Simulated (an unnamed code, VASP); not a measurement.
**CdGe3 in VASP and in the unnamed code**

```
Cd Ge
1.0
    -2.13392    2.13392    4.51213
     2.13392   -2.13392    4.51213
     2.13392    2.13392   -4.51213
Cd Ge
1 3
Direct
  0.00000 0.00000 0.00000
  0.50000 0.50000 0.00000
  0.25000 0.75000 0.50000
  0.75000 0.25000 0.50000
```

Alike in both runs: functional PBE; k mesh 6 × 6 × 6; occupations gaussian, width 0.1 eV; no spin polarisation.

The unnamed code relaxed the structure, and its values are those at the end. VASP's run is a single point on that final structure, the one shown.

|  | VASP | unnamed code |
| --- | --- | --- |
| version | VASP 6.6.1 | unnamed code |
| potentials or method | VASP PAW PBE potentials, release 64 (Cd, Ge_d) | scalar-relativistic, plane waves, PAW |
| plane-wave cutoff (eV) | 520 | 420 |
| valence electrons in the cell | 54 | 62 |

VASP gave:

| Item | Value |
| --- | --- |
| gap on the k mesh at the Fermi level (eV) | none |
| pressure (GPa) | 0.4 |

Question: What did the unnamed code give for the same quantities?

Answer: gap on the k mesh at the Fermi level (eV): none; pressure (GPa): 0.1.

A gap of «none» marks a metal or a gap that the smearing closes. With one functional, cell and mesh, what is left measures potentials, basis and numerics. VASP's potentials hold 54 valence electrons a cell and the unnamed code's 62, so a difference there can come from the potentials and not from the codes.
